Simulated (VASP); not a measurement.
# MgI2 (P-3m1) in VASP: notebook

Runs on MgI2. Level: PBE+D3(BJ). Tasks: relaxation of shape and atoms at fixed volume.

Program: VASP 6.6.1. These are calculated values, not measurements. Logs are shortened: lines on timing, memory, paths and dates and some standing lists are left out, and cuts for length are marked.

**1. The cell of the first run**

It takes space group P-3m1 (No. 164, trigonal). Conventional cell: a = 4.219 Å, b = 4.219 Å, c = 7.198 Å, α = 90.00°, β = 90.00°, γ = 120.00°. Mg (site symmetry -3m) has 6 I at 2.97 Å within 3.9 Å. Within 3.9 Å of I (site symmetry 3m) lie 3 Mg at 2.97 Å.

**2. Relaxation of shape and atoms at fixed volume, PBE+D3(BJ) (36.98 Å³/atom)**

The input, INCAR:

```
SYSTEM = MgI2
PREC = Accurate ; ENCUT = 600
EDIFF = 1E-7 ; ISMEAR = 0
SIGMA = 0.02 ; LREAL = .False.
LASPH = .True. ; NELM = 120
ALGO = Normal ; ISIF = 4
LWAVE = .False. ; LCHARG = .False.
GGA = PE ; IVDW = 12
IBRION = 2 ; NSW = 50
EDIFFG = -0.01 ; GGA_COMPAT = .False.
NELMIN = 4
```

The input, KPOINTS:

```
Automatic mesh
0
Gamma
  6 6 4
  0 0 0
```

The input, POSCAR:

```
MgI2
1.0
    4.2188031519      0.0000000000      0.0000000000
   -2.1094015759      3.6535907032      0.0000000000
    0.0000000000      0.0000000000      7.1977030602
Mg I
1 2
Direct
    0.0000000000      0.0000000000      0.0000000000
    0.3333333333      0.6666666667      0.2358040019
    0.6666666667      0.3333333333      0.7641959981
```

Potentials or basis: VASP PAW PBE potentials, release 64 (Mg, I).

Run with:

```
cat potpaw_PBE.64/Mg/POTCAR potpaw_PBE.64/I/POTCAR > POTCAR
mpirun -np 1 vasp_std > vasp.out
```

OUTCAR:

```text
SYSTEM = MgI2
   PREC = Accurate
   ENCUT = 600
   EDIFF = 1E-7
   ISMEAR = 0
   LREAL = .False.
   LASPH = .True.
   NELM = 120
   ISIF = 4
   GGA = PE
   IVDW = 12
   IBRION = 2
   NSW = 50
   EDIFFG = -0.01
   NELMIN = 4
 IVDW          = 12

 ion  position               nearest neighbor table
   1  0.000  0.000  0.000-   2 2.97   3 2.97   3 2.97   2 2.97   3 2.97   2 2.97
   2  0.333  0.667  0.236-   1 2.97   1 2.97   1 2.97
   3  0.667  0.333  0.764-   1 2.97   1 2.97   1 2.97

  LATTYP: Found a hexagonal cell.
 ALAT       =     4.2188031519
 C/A-ratio  =     1.7061007118

  Lattice vectors:

 A1 = (   4.2188031519,   0.0000000000,   0.0000000000)
 A2 = (  -2.1094015759,   3.6535907032,   0.0000000000)
 A3 = (   0.0000000000,   0.0000000000,   7.1977030602)

Analysis of symmetry for initial positions (statically):
=====================================================================
 Subroutine PRICEL returns:
 Original cell was already a primitive cell.

 Routine SETGRP: Setting up the symmetry group for a
 hexagonal supercell.

 Subroutine GETGRP returns: Found 12 space group operations
 (whereof 12 operations were pure point group operations)
 out of a pool of 24 trial point group operations.

The static configuration has the point symmetry D_3d.

Analysis of symmetry for dynamics (positions and initial velocities):
=====================================================================
 Subroutine PRICEL returns:
 Original cell was already a primitive cell.

 Routine SETGRP: Setting up the symmetry group for a
 hexagonal supercell.

 Subroutine GETGRP returns: Found 12 space group operations
 (whereof 12 operations were pure point group operations)
 out of a pool of 24 trial point group operations.

The dynamic configuration has the point symmetry D_3d.

 Subroutine INISYM returns: Found 12 space group operations
 (whereof 12 operations are pure point group operations),
 and found     1 'primitive' translations

----------------------------------------------------------------------------------------

                                     Primitive cell

  volume of cell :     110.9438

  direct lattice vectors                    reciprocal lattice vectors
     4.218803152  0.000000000  0.000000000     0.237034051  0.136851673  0.000000000
    -2.109401576  3.653590703  0.000000000     0.000000000  0.273703346  0.000000000
     0.000000000  0.000000000  7.197703060     0.000000000  0.000000000  0.138933211

  length of vectors
     4.218803152  4.218803152  7.197703060     0.273703346  0.273703346  0.138933211

  position of ions in fractional coordinates (direct lattice)
     0.000000000  0.000000000  0.000000000
     0.333333333  0.666666667  0.235804002
     0.666666667  0.333333333  0.764195998

  ion indices of the primitive-cell ions
   primitive index   ion index
                 1           1
                 2           2
                 3           3

----------------------------------------------------------------------------------------

 KPOINTS: Automatic mesh

Automatic generation of k-mesh.
 Grid dimensions read from file:
 generate k-points for:    6    6    4

 Generating k-lattice:

  Cartesian coordinates                     Fractional coordinates (reciprocal lattice)
     0.039505675  0.022808612  0.000000000     0.166666667  0.000000000  0.000000000
     0.000000000  0.045617224  0.000000000     0.000000000  0.166666667  0.000000000
     0.000000000  0.000000000  0.034733303     0.000000000  0.000000000  0.250000000

  Length of vectors
     0.045617224  0.045617224  0.034733303

  Shift w.r.t. Gamma in fractional coordinates (k-lattice)
     0.000000000  0.000000000  0.000000000

 Subroutine IBZKPT returns following result:
 ===========================================

 Found     24 irreducible k-points:

 Following reciprocal coordinates:
            Coordinates               Weight
  0.000000  0.000000  0.000000      1.000000
  0.166667  0.000000  0.000000      6.000000
  0.333333  0.000000  0.000000      6.000000
  0.500000  0.000000  0.000000      3.000000
  0.166667  0.166667  0.000000      6.000000
  0.333333  0.166667  0.000000     12.000000
[... 16 lines left out ...]
  0.333333  0.166667  0.500000     12.000000
  0.333333  0.333333  0.500000      2.000000
   k-points           NKPTS =     24   k-points in BZ     NKDIM =     24   number of bands    NBANDS=     12
   number of dos      NEDOS =    301   number of ions     NIONS =      3
   total plane-waves  NPLWV =  77760
   dimension x,y,z NGX =    36 NGY =   36 NGZ =   60
   dimension x,y,z NGXF=    72 NGYF=   72 NGZF=  120
   ions per type =               1   2
   NGX,Y,Z   is equivalent  to a cutoff of  14.19, 14.19, 13.86 a.u.
   NGXF,Y,Z  is equivalent  to a cutoff of  28.37, 28.37, 27.72 a.u.
 SYSTEM =  MgI2
   PREC   = accura    normal or accurate (medium, high low for compatibility)
   ISTART =      0    job   : 0-new  1-cont  2-samecut
   ICHARG =      2    charge: 1-file 2-atom 10-const
   ISPIN  =      1    spin polarized calculation?
   LNONCOLLINEAR =      F non collinear calculations
   LSORBIT =      F    spin-orbit coupling
   LASPH  =      T    aspherical Exc in radial PAW
   ENCUT  =  600.0 eV  44.10 Ry    6.64 a.u.   8.43  8.43 14.38*2*pi/ulx,y,z
   NELM   =    120;   NELMIN=  4; NELMDL= -5     # of ELM steps
   EDIFF  = 0.1E-06   stopping-criterion for ELM
   LREAL  =      F    real-space projection
   EDIFFG = -.1E-01   stopping-criterion for IOM
   NSW    =     50    number of steps for IOM
   IBRION =      2    ionic relax: 0-MD 1-quasi-New 2-CG
   NFREE  =      1    steps in history (QN), initial steepest desc. (CG)
   ISIF   =      4    stress and relaxation
   ISYM   =      2    0-nonsym 1-usesym 2-fastsym
   POTIM  = 0.5000    time-step for ionic-motion
   TEBEG  =    0.0;   TEEND  =   0.0 temperature during run
   PSTRESS=    0.0 pullay stress
   NELECT =      16.0000    total number of electrons
   NUPDOWN=      -1.0000    fix difference up-down
   EMIN   =  10.00;   EMAX   =-10.00  energy-range for DOS
   EFERMI =   0.00;   METHOD = LEGACY
   ISMEAR =     0;   SIGMA  =   0.02  broadening in eV -4-tet -1-fermi 0-gaus
   EFERMI_NEDOS =   21; number of points for ismear=-14 and -15
   IALGO  =     38    algorithm
   IMIX   =      4    mixing-type and parameters
     AMIX     =   0.40;   BMIX     =  1.00
     AMIX_MAG =   1.60;   BMIX_MAG =  1.00
  volume/ion in A,a.u.               =      36.98       249.56
  Fermi-wavevector in a.u.,A,eV,Ry     =   0.858514  1.622355 10.028112  0.737045
  Thomas-Fermi vector in A             =   1.975729
   LORBIT       =      0    0 simple, 1 ext, 2 COOP (PROOUT), +10 PAW based schemes
   GGA     = PE    functional components
   LHFCALC =     F    Hartree Fock is set to
   AEXX    =    0.0000 exact exchange contribution
   IVDW    =    12    specifies the selected vdW correction
   LEPSILON=     F    determine dielectric tensor
   LRPA    =     F    only Hartree local field effects (RPA)
 conjugate gradient relaxation of ions
 non-spin polarized calculation
 Gauss-broadening in eV      SIGMA  =   0.02
  energy-cutoff  :      600.00
  volume of cell :      110.94
 maximum number of plane-waves:      3767
 NGX is ok and might be reduce to    36

--------------------------------------- Ionic step        1  -------------------------------------------

 number of electron      15.9999999 magnetization

 Free energy of the ion-electron system (eV)
  ---------------------------------------------------
  ext. energy  EPLUGINS =         0.00000000
  ---------------------------------------------------
  free energy    TOTEN  =        -7.72280873 eV

  energy without entropy =       -7.72280873  energy(sigma->0) =       -7.72280873

------------------------ aborting loop because EDIFF is reached ----------------------------------------

 Edisp (eV)   -0.85555

 E8    (eV) :    -0.3829

  FORCE on cell =-STRESS in cart. coord.  units (eV):
  Direction    XX          YY          ZZ          XY          YZ          ZX
  --------------------------------------------------------------------------------------
  -------------------------------------------------------------------------------------
  Total      -1.21427    -1.21427    -1.13123    -0.00000     0.00000    -0.00000
  in kB     -17.53568   -17.53568   -16.33648    -0.00000     0.00000    -0.00000
  external pressure =      -17.14 kB  Pullay stress =        0.00 kB
[... 186 lines left out ...]
  energy  without entropy=       -8.5892060840  energy(sigma->0) =       -8.58920608

--------------------------------------- Ionic step        6  -------------------------------------------

 number of electron      16.0000001 magnetization

 Free energy of the ion-electron system (eV)
  ---------------------------------------------------
  ext. energy  EPLUGINS =         0.00000000
  ---------------------------------------------------
  free energy    TOTEN  =        -7.73162853 eV

  energy without entropy =       -7.73162853  energy(sigma->0) =       -7.73162853

 E-fermi :   1.6882     XC(G=0):  -7.8171

 val. band max:        1.5516084080   @ k =   0.0000   0.0000   0.0000
 cond. band min:       5.1427614252   @ k =   0.5000   0.0000   0.5000
 fundamental gap:      3.5911530172
 Fermi energy:         1.6882287063

 k-point     1 :       0.0000    0.0000    0.0000
  band No.  band energies     occupation
      1     -10.3130      2.00000
      2      -9.7246      2.00000
      3      -1.6554      2.00000
      4       1.2390      2.00000
      5       1.2390      2.00000
      6       1.3827      2.00000
      7       1.5516      2.00000
      8       1.5516      2.00000
      9       5.2763      0.00000
     10       6.4432      0.00000
     11       8.2859      0.00000
     12       8.2859      0.00000
[... 377 lines left out ...]
  FREE ENERGIE OF THE ION-ELECTRON SYSTEM (eV)
  ---------------------------------------------------
  free  energy   TOTEN  =        -8.5899942616 eV

  energy  without entropy=       -8.5899942616  energy(sigma->0) =       -8.58999426

 reached required accuracy - stopping structural energy minimisation
```

It took 2.8 min on 1 thread of Intel Xeon 8481C, shared host; peak memory 0.3 GiB.

What came out:

```
Free energy                : -8.5900 eV
Energy gained by relaxing  : 3.9 meV/atom
Ionic steps                : 6
Pressure after relaxing    : -0.9 GPa
Band gap on the k mesh     : 3.59 eV (least direct gap 3.72 eV)
Dispersion energy per atom : -0.286 eV
```

Step by step:
```
step  energy change (eV)  largest force (eV/Å)  pressure (GPa)  volume (Å³)
   1              0.0000                0.1867           -1.71       110.94
   2             -0.0031                0.1476           -1.60       110.94
   3             -0.0085                0.0276           -1.22       110.94
   4             -0.0089                0.0186           -1.08       110.94
   5             -0.0108                0.0114           -0.99       110.94
   6             -0.0116                0.0018           -0.88       110.94
```

Final structure:
```cif
data_structure
_symmetry_space_group_name_H-M 'P 1'
_symmetry_Int_Tables_number 1
_cell_length_a 4.1745
_cell_length_b 4.1745
_cell_length_c 7.3514
_cell_angle_alpha 90.000
_cell_angle_beta 90.000
_cell_angle_gamma 120.000
_cell_volume 110.94
loop_
_atom_site_label
_atom_site_type_symbol
_atom_site_fract_x
_atom_site_fract_y
_atom_site_fract_z
_atom_site_occupancy
Mg1 Mg 0.00000 0.00000 0.00000 1
I1 I 0.33333 0.66667 0.22787 1
I2 I 0.66667 0.33333 0.77213 1
```

Caveat: spin-orbit coupling is left out, which moves the levels of the heavy elements. A k mesh can miss the band edges.

**3. Relaxation of shape and atoms at fixed volume, PBE+D3(BJ) (30.59 Å³/atom)**

This run uses another cell than the first one, of 30.59 Å³/atom.

The input, INCAR:

```
SYSTEM = MgI2
ALGO = Normal ; EDIFF = 1E-7
EDIFFG = -0.01 ; ENCUT = 600
GGA = PE ; GGA_COMPAT = .False.
IBRION = 2 ; ISIF = 4
ISMEAR = 0 ; IVDW = 12
LASPH = .True. ; LCHARG = .False.
LREAL = .False. ; LWAVE = .False.
NELM = 120 ; NELMIN = 4
NSW = 50 ; PREC = Accurate
SIGMA = 0.02
```

The input, KPOINTS:

```
k-points
0
Gamma
  6 6 4
  0 0 0
```

The input, POSCAR:

```
MgI2
1.0
    4.0222714398      0.0000000000      0.0000000000
   -2.0111357199      3.4833892478      0.0000000000
    0.0000000000      0.0000000000      6.5505596571
Mg I
1 2
Direct
    0.0000000000      0.0000000000      0.0000000000
    0.3333333333      0.6666666667      0.2533468970
    0.6666666667      0.3333333333      0.7466531030
```

Potentials or basis: VASP PAW PBE potentials, release 64 (Mg, I).

Run with:

```
cat potpaw_PBE.64/Mg/POTCAR potpaw_PBE.64/I/POTCAR > POTCAR
mpirun -np 1 vasp_std > vasp.out
```

Run time: 1.8 min. Hardware: 1 thread of Intel Xeon 8481C, shared host; peak memory 0.26 GiB.

It converged, with:

| Property | Result |
| --- | --- |
| Free energy | -8.5751 eV |
| Energy gained by relaxing | 1.3 meV/atom |
| Ionic steps | 5 |
| Pressure after relaxing | 2.1 GPa |
| Band gap on the k mesh | 3.38 eV (least direct gap 3.84 eV) |
| Dispersion energy per atom | -0.347 eV |

The path:
```
step  energy change (eV)  largest force (eV/Å)  pressure (GPa)  volume (Å³)
   1              0.0000                0.1536            2.54        91.78
   2             -0.0019                0.1022            2.41        91.78
   3             -0.0036                0.0058            2.15        91.78
   4             -0.0038                0.0023            2.14        91.78
   5             -0.0039                0.0002            2.13        91.78
```

Final structure:
```yaml
crystal:
  lattice:
    - [4.03465, 0.00000, 0.00000]
    - [-2.01733, 3.49411, 0.00000]
    - [0.00000, 0.00000, 6.51042]
  atoms:
    - { symbol: Mg, position: [0.00000, 0.00000, 0.00000] }
    - { symbol: I, position: [0.33333, 0.66667, 0.25703] }
    - { symbol: I, position: [0.66667, 0.33333, 0.74297] }
```

Levels at points of the mesh, in eV from the valence-band top:
| k point | band 6 | band 7 | band 8 | band 9 | band 10 | band 11 |
| --- | --- | --- | --- | --- | --- | --- |
| (0.00, 0.00, 0.00) | -0.16 | -0.16 | 0.00 | 3.84 | 4.65 | 6.71 |
| (0.50, 0.00, 0.00) | -1.71 | -1.35 | -0.60 | 3.54 | 5.06 | 5.16 |
| (0.00, 0.00, 0.50) | -0.45 | -0.37 | -0.37 | 4.84 | 4.92 | 6.42 |
| (0.50, 0.00, 0.50) | -1.33 | -1.13 | -1.06 | 3.44 | 4.86 | 5.36 |

Caveat: spin-orbit coupling is left out, which moves the levels of the heavy elements. A k mesh can miss the band edges.

**4. Relaxation of shape and atoms at fixed volume, PBE+D3(BJ) (29.59 Å³/atom)**

This run uses another cell than the first one, of 29.59 Å³/atom.

The input, INCAR:

```
ALGO = Normal
EDIFF = 1E-7
EDIFFG = -0.01
ENCUT = 600
GGA = PE
GGA_COMPAT = False
IBRION = 2
ISIF = 4
ISMEAR = 0
IVDW = 12
LASPH = True
LCHARG = False
LREAL = False
LWAVE = False
NELM = 120
NELMIN = 4
NSW = 50
PREC = Accurate
SIGMA = 0.02
```

The input, KPOINTS:

```
k-points
0
Gamma
  6 6 4
```

The input, POSCAR:

```
MgI2
1.0
    3.9894501736      0.0000000000      0.0000000000
   -1.9947250868      3.4549651975      0.0000000000
    0.0000000000      0.0000000000      6.4392657062
Mg I
1 2
Direct
    0.0000000000      0.0000000000      0.0000000000
    0.3333333333      0.6666666667      0.2572737391
    0.6666666667      0.3333333333      0.7427262609
```

Run with:

```
cat potpaw_PBE.64/Mg/POTCAR potpaw_PBE.64/I/POTCAR > POTCAR
mpirun -np 1 vasp_std > vasp.out
```

It took 98 s on 1 thread of Intel Xeon (Emerald Rapids), shared host; peak memory 0.26 GiB.

Results (log left out):

- Free energy: -8.5243 eV
- Energy gained by relaxing: 1.1 meV/atom
- Ionic steps: 6
- Pressure after relaxing: 3.3 GPa
- Band gap on the k mesh: 3.34 eV (least direct gap 3.91 eV)
- Dispersion energy per atom: -0.359 eV

Step by step:
```
step  energy change (eV)  largest force (eV/Å)  pressure (GPa)  volume (Å³)
   1              0.0000                0.1535            3.65        88.76
   2             -0.0018                0.0950            3.51        88.76
   3             -0.0030                0.0121            3.27        88.76
   4             -0.0030                0.0003            3.30        88.76
   5             -0.0031                0.0000            3.29        88.76
   6             -0.0032                0.0001            3.28        88.76
```

Final structure:
```xyz
3
Lattice="3.9959 0.0000 0.0000 -1.9980 3.4606 0.0000 0.0000 0.0000 6.4184" Properties=species:S:1:pos:R:3 pbc="T T T"
Mg    1.9980    3.4606    0.0000
I     0.0000    2.3071    1.6719
I     1.9980    1.1535    4.7465
```

Levels at points of the mesh, in eV from the valence-band top:
```
           k point  band 6  band 7  band 8  band 9  band 10  band 11
(0.00, 0.00, 0.00)   -0.18   -0.18    0.00    3.91     4.61     6.72
(0.50, 0.00, 0.00)   -1.83   -1.49   -0.65    3.51     4.93     5.12
(0.00, 0.00, 0.50)   -0.48   -0.43   -0.43    4.85     5.00     6.39
(0.50, 0.00, 0.50)   -1.39   -1.23   -1.19    3.42     4.75     5.25
```

Caveat: spin-orbit coupling is left out, which moves the levels of the heavy elements.

**5. Summary**

```csv
cell,gap on the mesh (eV),pressure (GPa)
"relaxed from a = 4.219, b = 4.219, c = 7.198 Å, angles 90.0, 90.0, 120.0°, 3 atoms, atomic positions A",3.59,-0.9
"relaxed from a = 4.022, b = 4.022, c = 6.551 Å, angles 90.0, 90.0, 120.0°, 3 atoms, atomic positions B",3.38,2.1
"relaxed from a = 3.989, b = 3.989, c = 6.439 Å, angles 90.0, 90.0, 120.0°, 3 atoms, atomic positions C",3.34,3.3
```

Alike in all rows: task relaxation of shape and atoms at fixed volume; level PBE+D3(BJ); potentials or basis VASP PAW PBE potentials, release 64 (Mg, I); no spin polarisation; k mesh 6 × 6 × 4; cutoff (eV) 600; smearing gaussian 0.02 eV.

Caveats: spin-orbit coupling is left out, which moves the levels of the heavy elements.

Absolute energies hang on the potentials; compare differences alone.
